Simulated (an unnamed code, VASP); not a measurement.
# TiCdC6N6: VASP beside the unnamed code

File INCAR:

```
PREC = Accurate
ENCUT = 600
EDIFF = 1E-6
ISMEAR = 0
SIGMA = 0.02
LREAL = False
LASPH = True
NELM = 100
ALGO = Normal
ISIF = 3
LWAVE = False
LCHARG = False
GGA = PE
IBRION = 2
NSW = 100
EDIFFG = -0.01
```

Contents of KPOINTS:

```
regular mesh
0
Gamma
  4 4 4
```

The input POSCAR:

```
TiCdC6N6
1.0
    0.0000000000      5.6350825907      5.6350825907
    5.6350825907      0.0000000000      5.6350825907
    5.6350825907      5.6350825907      0.0000000000
Ti Cd C N
1 1 6 6
Direct
    0.5000000000      0.5000000000      0.5000000000
    0.0000000000      0.0000000000      0.0000000000
    0.7847967805      0.2152032195      0.2152032195
    0.2152032195      0.7847967805      0.2152032195
    0.2152032195      0.2152032195      0.7847967805
    0.2152032195      0.7847967805      0.7847967805
    0.7847967805      0.2152032195      0.7847967805
    0.7847967805      0.7847967805      0.2152032195
    0.6805909977      0.3194090023      0.3194090023
    0.3194090023      0.6805909977      0.3194090023
    0.3194090023      0.3194090023      0.6805909977
    0.3194090023      0.6805909977      0.6805909977
    0.6805909977      0.3194090023      0.6805909977
    0.6805909977      0.6805909977      0.3194090023
```

Input for the unnamed code:

```yaml
crystal:
  lattice:
    - [0.0, 5.6350825907, 5.6350825907]
    - [5.6350825907, 0.0, 5.6350825907]
    - [5.6350825907, 5.6350825907, 0.0]
  atoms:
    - { symbol: Ti, position: [0.5, 0.5, 0.5] }
    - { symbol: Cd, position: [0.0, 0.0, 0.0] }
    - { symbol: C, position: [0.7847967805, 0.2152032195, 0.2152032195] }
    - { symbol: C, position: [0.2152032195, 0.7847967805, 0.2152032195] }
    - { symbol: C, position: [0.2152032195, 0.2152032195, 0.7847967805] }
    - { symbol: C, position: [0.2152032195, 0.7847967805, 0.7847967805] }
    - { symbol: C, position: [0.7847967805, 0.2152032195, 0.7847967805] }
    - { symbol: C, position: [0.7847967805, 0.7847967805, 0.2152032195] }
    - { symbol: "N", position: [0.6805909977, 0.3194090023, 0.3194090023] }
    - { symbol: "N", position: [0.3194090023, 0.6805909977, 0.3194090023] }
    - { symbol: "N", position: [0.3194090023, 0.3194090023, 0.6805909977] }
    - { symbol: "N", position: [0.3194090023, 0.6805909977, 0.6805909977] }
    - { symbol: "N", position: [0.6805909977, 0.3194090023, 0.6805909977] }
    - { symbol: "N", position: [0.6805909977, 0.6805909977, 0.3194090023] }
basis:
  ecutwfc: 420
kpoints:
  mp_grid: { grid: [4, 4, 4] }
hamiltonian:
  xc: pbe
scf:
  occupations: { method: gaussian, width: 0.02 }
output:
  forces: true
  stress: true
  eigenvalues: true
  write_density: true
  write_potential: true
  elf: true
  volumetric_format: npy
relax:
  adjacent_minimum: "off"
  f_tol: 0.01
  max_steps: 80
  cell: { stress_tol: 0.05 }
```

Alike in both runs: task relaxation of cell and atoms; functional PBE; k mesh 4 × 4 × 4; occupations gaussian, width 0.02 eV; no spin polarisation.

|  | VASP | unnamed code |
| --- | --- | --- |
| version | VASP 6.6.1 | unnamed code |
| potentials or method | VASP PAW PBE potentials, release 64 (Ti_sv, Cd, C, N) | scalar-relativistic, plane waves, PAW |
| plane-wave cutoff (eV) | 600 | 420 |
| valence electrons in the cell | 78 | 86 |

VASP gave:

- gap on the k mesh at the Fermi level, each at its own relaxed structure (eV): 1.45
- relaxed volume (Å³/atom): 25.76
- relaxed length of the cell vector where the two differ most in proportion (Å): 7.989

Question: What did the unnamed code give for the same quantities?

Answer: gap on the k mesh at the Fermi level, each at its own relaxed structure (eV): 1.46; relaxed volume (Å³/atom): 25.74; relaxed length of the cell vector where the two differ most in proportion (Å): 7.987.

VASP's potentials hold 78 valence electrons a cell and the unnamed code's 86, so a difference there can come from the potentials and not from the codes. The unnamed code's warnings: xc potential rough in thin density.

Noted on VASP's run: the standard files for N, O and F lose accuracy on very short bonds.

Cost of the runs:

- unnamed code: 24 s of wall time on 1 thread of an Intel Xeon 6975P-C (Granite Rapids), started by `dft run input.yaml --threads 1 --pin off --max-ram 2560MiB --backend cpu --events-out ev --progress --plain --runs-dir out`.

Each time is that of a single run on a host shared with other jobs, which can slow it. The unnamed code's time covers its whole relaxation, of 4 steps. The unnamed code was a development build.
